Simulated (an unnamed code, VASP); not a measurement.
**One calculation of Al3BN2, two programs**

Contents of INCAR:

```
  PREC = Accurate
  ENCUT = 600
  EDIFF = 1E-7
  ISMEAR = 0
  SIGMA = 0.1
  LREAL = F
  LASPH = T
  NELM = 120
  ALGO = Normal
  ISIF = 3
  LWAVE = F
  LCHARG = F
  GGA = PE
  IBRION = 2
  NSW = 100
  EDIFFG = -0.01
  GGA_COMPAT = F
  NELMIN = 4
```

The input KPOINTS:

```
regular mesh
0
Gamma
  14 14 14
```

Contents of POSCAR:

```
Al3BN2
1.0
   -1.5211052690      1.5211052690      7.6918231615
    1.5211052690     -1.5211052690      7.6918231615
    1.5211052690      1.5211052690     -7.6918231615
Al B N
3 1 2
Direct
    0.7500000000      0.2500000000      0.5000000000
    0.1029064990      0.6029064990      0.5000000000
    0.3970935010      0.8970935010      0.5000000000
    0.0000000000      0.0000000000      0.0000000000
    0.6770105774      0.6770105774      0.0000000000
    0.3229894226      0.3229894226      0.0000000000
```

Input for the unnamed code:

```yaml
crystal:
  lattice:
    - [-1.521105269, 1.521105269, 7.6918231615]
    - [1.521105269, -1.521105269, 7.6918231615]
    - [1.521105269, 1.521105269, -7.6918231615]
  atoms:
    - { symbol: Al, position: [0.75, 0.25, 0.5] }
    - { symbol: Al, position: [0.102906499, 0.602906499, 0.5] }
    - { symbol: Al, position: [0.397093501, 0.897093501, 0.5] }
    - { symbol: B, position: [0.0, 0.0, 0.0] }
    - { symbol: "N", position: [0.6770105774, 0.6770105774, 0.0] }
    - { symbol: "N", position: [0.3229894226, 0.3229894226, 0.0] }
basis:
  ecutwfc: 420
kpoints:
  mp_grid: { grid: [14, 14, 14] }
hamiltonian:
  xc: pbe
scf:
  occupations: { method: gaussian, width: 0.1 }
output:
  forces: true
  stress: true
  eigenvalues: true
relax:
  adjacent_minimum: "off"
  f_tol: 0.01
  max_steps: 80
  cell: { stress_tol: 0.05 }
```

Alike in both runs: task relaxation of cell and atoms; functional PBE; k mesh 14 × 14 × 14; occupations gaussian, width 0.1 eV; no spin polarisation.

```csv
,VASP,unnamed code
version,VASP 6.6.1,unnamed code
potentials or method,"VASP PAW PBE potentials, release 64 (Al, B, N)","scalar-relativistic, plane waves, PAW"
plane-wave cutoff (eV),600,420
valence electrons in the cell,22,22
```

```csv
,VASP,unnamed code,unnamed code less VASP
"gap on the k mesh at the Fermi level, each at its own relaxed structure (eV)",none,none,-
relaxed volume (Å³/atom),11.85,11.86,+0.017
relaxed length of the cell vector where the two differ most in proportion (Å),7.985,7.993,+0.0081
```

A gap of «none» marks a metal or a gap that the smearing closes.

Cost of the runs:

- unnamed code: 196 s of wall time on 1 thread of an Intel Xeon at 2.5 GHz (Skylake/Cascade Lake), started by `dft run input.yaml --threads 1 --pin off --max-ram 2560MiB --backend cpu --events-out ev --progress --plain --runs-dir out`.

Each run was timed once on a host shared with other jobs, which can slow it. The unnamed code's time covers its whole relaxation, of 4 steps. The unnamed code was a development build.
